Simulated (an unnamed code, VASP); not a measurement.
## MnBr3: VASP beside the unnamed code

```xyz
8
Lattice="3.2888 1.8988 5.7849 -3.2888 1.8988 5.7849 0.0000 -3.7976 5.7849" Properties=species:S:1:pos:R:3 pbc="T T T"
Mn    0.0000    0.0000    8.6773
Mn    0.0000    0.0000    0.0000
Br   -0.9158   -1.8988    7.2311
Br    2.1023    0.1563    7.2311
Br   -1.1865    1.7425    7.2311
Br    0.9158    1.8988   10.1235
Br   -2.1023   -0.1563   10.1235
Br    1.1865   -1.7425   10.1235
```

Alike in both runs: functional PBE; k mesh 3 × 3 × 3; occupations gaussian, width 0.1 eV; collinear spin.

The unnamed code relaxed the structure, and its values are those at the end. VASP's run is a single point on that final structure, the one shown.

```csv
,VASP,unnamed code
version,VASP 6.6.1,unnamed code
potentials or method,"VASP PAW PBE potentials, release 64 (Mn_pv, Br), cutoff 500 eV","scalar-relativistic, plane waves, PAW"
valence electrons in the cell,68,72
```

The unnamed code gave:

| Item | Value |
| --- | --- |
| gap on the k mesh at the Fermi level (eV) | none |
| pressure (GPa) | 0.0 |
| rms of the force components (eV/Å) | 0.009 |
| net moment per atom (μB) | 1.00 |
| size of the moment on the site where the two differ most (μB) | 3.71 |

Task: Estimate VASP's values.

Result: gap on the k mesh at the Fermi level (eV): none; pressure (GPa): -0.1; rms of the force components (eV/Å): 0.007; net moment per atom (μB): 1.00; size of the moment on the site where the two differ most (μB): 3.77.

Site moments also hang on the region over which each program counts them. A gap of «none» marks a metal or a gap that the smearing closes. With one functional, cell and mesh, what is left measures potentials, basis and numerics. VASP's potentials hold 68 valence electrons a cell and the unnamed code's 72, so a difference there can come from the potentials and not from the codes.

The k mesh is coarse, so the values compare programs but aren't converged.

Cost of the runs:

|  | VASP | unnamed code |
| --- | --- | --- |
| wall time | not given | 101 s |
| run on | 1 core | 1 thread |
| processor | Intel Xeon Platinum 8559C (Emerald Rapids) | AMD EPYC 7R43 (Zen 3) |
| launch command | `mpirun -np 1 vasp_std > vasp.out` | `dft run input.yaml --threads 1 --pin off --max-ram 2560MiB --backend cpu --events-out ev --progress --plain --runs-dir out` |

Each time is that of a single run on a shared host, so it is rough. The unnamed code's time covers its whole relaxation, of 6 steps. The unnamed code was a development build.
